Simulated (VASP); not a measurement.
# ZnGa3 (Fm-3m) in VASP: notebook

Runs on ZnGa3. Level: LDA. Tasks: single point, relaxation of cell and atoms.

Program: VASP 6.6.1. These are calculated values, not measurements. Logs are shortened: lines on timing, memory, paths and dates and some standing lists are left out, and cuts for length are marked.

**1. The cell of the first run**

It takes space group Fm-3m (No. 225, cubic). The conventional cell has a = 6.425 Å, b = 6.425 Å, c = 6.425 Å, α = 90.00°, β = 90.00°, γ = 90.00°. Within 3.7 Å of Zn (site symmetry m-3m) lie 14 Ga at 2.78 to 3.21 Å. Within 3.7 Å of Ga (site symmetry m-3m) lie 8 Ga at 2.78 Å and 6 Zn at 3.21 Å. Within 3.7 Å of Ga (site symmetry -43m) lie 4 Zn at 2.78 Å and 10 Ga at 2.78 to 3.21 Å.

**2. Single point, LDA**

The input, INCAR:

```
  PREC = Accurate
  ENCUT = 500
  EDIFF = 1E-6
  ISMEAR = -1
  SIGMA = 0.1
  LREAL = False
  LASPH = True
  NELM = 120
  ALGO = Normal
  ISIF = 2
  LWAVE = False
  LCHARG = True
  LELF = True
  LVHAR = True
  NBANDS = 34
  GGA_COMPAT = False
```

The input, KPOINTS:

```
Automatic mesh
0
Gamma
  6 6 6
```

The input, POSCAR:

```
ZnGa3
1.0
    0.0000000000      3.2126349176      3.2126349176
    3.2126349176      0.0000000000      3.2126349176
    3.2126349176      3.2126349176      0.0000000000
Zn Ga
1 3
Direct
    0.0000000000      0.0000000000      0.0000000000
    0.5000000000      0.5000000000      0.5000000000
    0.2500000000      0.2500000000      0.2500000000
    0.7500000000      0.7500000000      0.7500000000
```

Potentials or basis: VASP PAW LDA potentials, release 64 (Zn, Ga_d).

Launch:

```console
$ cat potpaw_LDA.64/Zn/POTCAR potpaw_LDA.64/Ga_d/POTCAR > POTCAR
$ mpirun -np 1 vasp_std > vasp.out
```

OUTCAR:

```text
PREC = Accurate
   ENCUT = 500
   EDIFF = 1E-6
   ISMEAR = -1
   LREAL = False
   LASPH = True
   NELM = 120
   ISIF = 2

 ion  position               nearest neighbor table
   1  0.000  0.000  0.000-   4 2.78   4 2.78   4 2.78   3 2.78   4 2.78   3 2.78   3 2.78   3 2.78

   2  0.500  0.500  0.500-   3 2.78   3 2.78   3 2.78   3 2.78   4 2.78   4 2.78   4 2.78   4 2.78

   3  0.250  0.250  0.250-   1 2.78   1 2.78   1 2.78   1 2.78   2 2.78   2 2.78   2 2.78   2 2.78

   4  0.750  0.750  0.750-   2 2.78   2 2.78   2 2.78   1 2.78   2 2.78   1 2.78   1 2.78   1 2.78

  LATTYP: Found a face centered cubic cell.
 ALAT       =     6.4252698352

  Lattice vectors:

 A1 = (   0.0000000000,   3.2126349176,   3.2126349176)
 A2 = (   3.2126349176,   0.0000000000,   3.2126349176)
 A3 = (   3.2126349176,   3.2126349176,   0.0000000000)

Analysis of symmetry for initial positions (statically):
=====================================================================
 Subroutine PRICEL returns:
 Original cell was already a primitive cell.

 Routine SETGRP: Setting up the symmetry group for a
 face centered cubic supercell.

 Subroutine GETGRP returns: Found 48 space group operations
 (whereof 48 operations were pure point group operations)
 out of a pool of 48 trial point group operations.

The static configuration has the point symmetry O_h .

Analysis of symmetry for dynamics (positions and initial velocities):
=====================================================================
 Subroutine PRICEL returns:
 Original cell was already a primitive cell.

 Routine SETGRP: Setting up the symmetry group for a
 face centered cubic supercell.

 Subroutine GETGRP returns: Found 48 space group operations
 (whereof 48 operations were pure point group operations)
 out of a pool of 48 trial point group operations.

The dynamic configuration has the point symmetry O_h .

 Subroutine INISYM returns: Found 48 space group operations
 (whereof 48 operations are pure point group operations),
 and found     1 'primitive' translations

----------------------------------------------------------------------------------------

                                     Primitive cell

  volume of cell :      66.3154

  direct lattice vectors                    reciprocal lattice vectors
     0.000000000  3.212634918  3.212634918    -0.155635487  0.155635487  0.155635487
     3.212634918  0.000000000  3.212634918     0.155635487 -0.155635487  0.155635487
     3.212634918  3.212634918  0.000000000     0.155635487  0.155635487 -0.155635487

  length of vectors
     4.543351871  4.543351871  4.543351871     0.269568571  0.269568571  0.269568571

  position of ions in fractional coordinates (direct lattice)
     0.000000000  0.000000000  0.000000000
     0.500000000  0.500000000  0.500000000
     0.250000000  0.250000000  0.250000000
     0.750000000  0.750000000  0.750000000

  ion indices of the primitive-cell ions
   primitive index   ion index
                 1           1
                 2           2
                 3           3
                 4           4

----------------------------------------------------------------------------------------

 KPOINTS: Automatic mesh

Automatic generation of k-mesh.
 Grid dimensions read from file:
 generate k-points for:    6    6    6

 Generating k-lattice:

  Cartesian coordinates                     Fractional coordinates (reciprocal lattice)
    -0.025939248  0.025939248  0.025939248     0.166666667  0.000000000  0.000000000
     0.025939248 -0.025939248  0.025939248     0.000000000  0.166666667  0.000000000
     0.025939248  0.025939248 -0.025939248     0.000000000  0.000000000  0.166666667

  Length of vectors
     0.044928095  0.044928095  0.044928095

  Shift w.r.t. Gamma in fractional coordinates (k-lattice)
     0.000000000  0.000000000  0.000000000

 Subroutine IBZKPT returns following result:
 ===========================================

 Found     16 irreducible k-points:

 Following reciprocal coordinates:
            Coordinates               Weight
  0.000000  0.000000  0.000000      1.000000
  0.166667  0.000000  0.000000      8.000000
  0.333333  0.000000  0.000000      8.000000
  0.500000  0.000000  0.000000      4.000000
  0.166667  0.166667  0.000000      6.000000
  0.333333  0.166667  0.000000     24.000000
[... 8 lines left out ...]
 -0.333333  0.333333  0.166667     24.000000
 -0.333333  0.500000  0.166667     12.000000
   k-points           NKPTS =     16   k-points in BZ     NKDIM =     16   number of bands    NBANDS=     34
   number of dos      NEDOS =    301   number of ions     NIONS =      4
   total plane-waves  NPLWV =  46656
   dimension x,y,z NGX =    36 NGY =   36 NGZ =   36
   dimension x,y,z NGXF=    72 NGYF=   72 NGZF=   72
   ions per type =               1   3
   NGX,Y,Z   is equivalent  to a cutoff of  13.17, 13.17, 13.17 a.u.
   NGXF,Y,Z  is equivalent  to a cutoff of  26.35, 26.35, 26.35 a.u.
 SYSTEM =  unknown system
   PREC   = accura    normal or accurate (medium, high low for compatibility)
   ISTART =      0    job   : 0-new  1-cont  2-samecut
   ICHARG =      2    charge: 1-file 2-atom 10-const
   ISPIN  =      1    spin polarized calculation?
   LNONCOLLINEAR =      F non collinear calculations
   LSORBIT =      F    spin-orbit coupling
   LASPH  =      T    aspherical Exc in radial PAW
   ENCUT  =  500.0 eV  36.75 Ry    6.06 a.u.   8.28  8.28  8.28*2*pi/ulx,y,z
   NELM   =    120;   NELMIN=  2; NELMDL= -5     # of ELM steps
   EDIFF  = 0.1E-05   stopping-criterion for ELM
   LREAL  =      F    real-space projection
   EDIFFG = 0.1E-04   stopping-criterion for IOM
   NSW    =      0    number of steps for IOM
   IBRION =     -1    ionic relax: 0-MD 1-quasi-New 2-CG
   NFREE  =      0    steps in history (QN), initial steepest desc. (CG)
   ISIF   =      2    stress and relaxation
   ISYM   =      2    0-nonsym 1-usesym 2-fastsym
   POTIM  = 0.5000    time-step for ionic-motion
   TEBEG  =    0.0;   TEEND  =   0.0 temperature during run
   PSTRESS=    0.0 pullay stress
   NELECT =      51.0000    total number of electrons
   NUPDOWN=      -1.0000    fix difference up-down
   EMIN   =  10.00;   EMAX   =-10.00  energy-range for DOS
   EFERMI =   0.00;   METHOD = LEGACY
   ISMEAR =    -1;   SIGMA  =   0.10  broadening in eV -4-tet -1-fermi 0-gaus
   EFERMI_NEDOS =   21; number of points for ismear=-14 and -15
   IALGO  =     38    algorithm
   IMIX   =      4    mixing-type and parameters
     AMIX     =   0.40;   BMIX     =  1.00
     AMIX_MAG =   1.60;   BMIX_MAG =  1.00
  volume/ion in A,a.u.               =      16.58       111.88
  Fermi-wavevector in a.u.,A,eV,Ry     =   1.499893  2.834386 30.608728  2.249678
  Thomas-Fermi vector in A             =   2.611464
   LORBIT       =      0    0 simple, 1 ext, 2 COOP (PROOUT), +10 PAW based schemes
   GGA     = CA    functional components
   LHFCALC =     F    Hartree Fock is set to
   AEXX    =    0.0000 exact exchange contribution
   IVDW    =     0    specifies the selected vdW correction
   LEPSILON=     F    determine dielectric tensor
   LRPA    =     F    only Hartree local field effects (RPA)
 non-spin polarized calculation
  energy-cutoff  :      500.00
  volume of cell :       66.32
 maximum number of plane-waves:      1700
 NGX is ok and might be reduce to    36

 number of electron      51.0000018 magnetization

 Free energy of the ion-electron system (eV)
  ---------------------------------------------------
  ext. energy  EPLUGINS =         0.00000000
  ---------------------------------------------------
  free energy    TOTEN  =       -12.18816109 eV

  energy without entropy =      -12.11655496  energy(sigma->0) =      -12.15235803

 E-fermi :   5.4046     XC(G=0): -11.8688

 val. band max:        5.3120227492   @ k =   0.5000   0.3333   0.1667
 cond. band min:       5.4158031067   @ k =   0.3333   0.1667   0.0000
 fundamental gap:      0.1037803575
 Fermi energy:         5.4045897493

 k-point     1 :       0.0000    0.0000    0.0000
  band No.  band energies     occupation
      1      -9.6973      2.00000
      2      -9.6973      2.00000
      3      -9.6301      2.00000
      4      -9.6301      2.00000
      5      -9.6301      2.00000
      6      -9.5761      2.00000
[... 26 lines left out ...]
     33       9.3113      0.00000
     34      12.1541      0.00000

 k-point     2 :       0.1667    0.0000    0.0000
  band No.  band energies     occupation
      1      -9.6786      2.00000
      2      -9.6786      2.00000
      3      -9.6590      2.00000
      4      -9.6489      2.00000
      5      -9.6489      2.00000
      6      -9.5551      2.00000
[... 26 lines left out ...]
     33      11.4652      0.00000
     34      13.5354      0.00000

 k-point     3 :       0.3333    0.0000    0.0000
  band No.  band energies     occupation
      1      -9.6749      2.00000
      2      -9.6749      2.00000
      3      -9.6653      2.00000
      4      -9.6283      2.00000
      5      -9.6283      2.00000
      6      -9.5259      2.00000
[... 26 lines left out ...]
     33      14.1616      0.00000
     34      14.9937      0.00000
[... 408 lines left out ...]
 k-point    15 :      -0.3333    0.3333    0.1667
  band No.  band energies     occupation
      1      -9.6857      2.00000
      2      -9.6831      2.00000
      3      -9.6654      2.00000
      4      -9.6197      2.00000
      5      -9.5890      2.00000
      6      -9.5387      2.00000
[... 26 lines left out ...]
     33      14.8714      0.00000
     34      15.4250      0.00000

 k-point    16 :      -0.3333    0.5000    0.1667
  band No.  band energies     occupation
      1      -9.6860      2.00000
      2      -9.6847      2.00000
      3      -9.6677      2.00000
      4      -9.6506      2.00000
      5      -9.5660      2.00000
      6      -9.5517      2.00000
[... 26 lines left out ...]
     33      14.4451      0.00000
     34      14.4488      0.00000

------------------------ aborting loop because EDIFF is reached ----------------------------------------

  FORCE on cell =-STRESS in cart. coord.  units (eV):
  Direction    XX          YY          ZZ          XY          YZ          ZX
  --------------------------------------------------------------------------------------
  -------------------------------------------------------------------------------------
  Total        0.1001952      0.1001952      0.1001952      0.0000000      0.0000000      0.0000000
  in kB        2.4207139      2.4207139      2.4207139      0.0000000      0.0000000      0.0000000
  external PRESSURE =       2.4207139 kB  Pullay stress =       0.0000000 kB

 VOLUME and BASIS-vectors are now :
 -----------------------------------------------------------------------------
  energy-cutoff  :      500.00
  volume of cell :       66.32
      direct lattice vectors                 reciprocal lattice vectors
     0.000000000  3.212634918  3.212634918    -0.155635487  0.155635487  0.155635487
     3.212634918  0.000000000  3.212634918     0.155635487 -0.155635487  0.155635487
     3.212634918  3.212634918  0.000000000     0.155635487  0.155635487 -0.155635487

 POSITION                                       TOTAL-FORCE (eV/Angst)
 -----------------------------------------------------------------------------------
      0.00000      0.00000      0.00000         0.000000      0.000000      0.000000
      3.21263      3.21263      3.21263         0.000000      0.000000      0.000000
      1.60632      1.60632      1.60632        -0.000000      0.000000      0.000000
      4.81895      4.81895      4.81895        -0.000000     -0.000000     -0.000000
 -----------------------------------------------------------------------------------
    total drift:                                0.000000      0.000000      0.000000

  FREE ENERGIE OF THE ION-ELECTRON SYSTEM (eV)
  ---------------------------------------------------
  free  energy   TOTEN  =       -12.1881610913 eV

  energy  without entropy=      -12.1165549636  energy(sigma->0) =      -12.15235803
```

Wall time 28 s (1 thread of Intel Xeon Platinum 8375C at 2.90GHz (Ice Lake), shared host); peak memory 0.18 GiB.

What came out:

| Quantity | Value |
| --- | --- |
| Free energy | -12.1882 eV |
| Pressure | 0.2 GPa |
| Band gap on the k mesh | zero (an odd number of electrons rules out a gap without spin polarisation) |

Levels at points of the mesh, in eV from the Fermi level:
```
           k point  band 21  band 22  band 23  band 24  band 25  band 26  band 27  band 28  band 29  band 30
(0.00, 0.00, 0.00)    -7.29    -1.80    -0.61     0.41     0.41     0.41     0.50     0.50     0.50     2.48
(0.50, 0.00, 0.00)    -7.30    -7.05    -2.15    -0.80    -0.80    -0.74    -0.39    -0.39     5.52     5.52
(0.50, 0.50, 0.00)    -7.28    -6.71    -3.88    -3.75    -3.75    -3.09     6.14     6.14     6.71     6.71
```

(Continued in part 2 of 2.)

The gap in the log of VASP goes by the Fermi energy; the results here count the filled bands.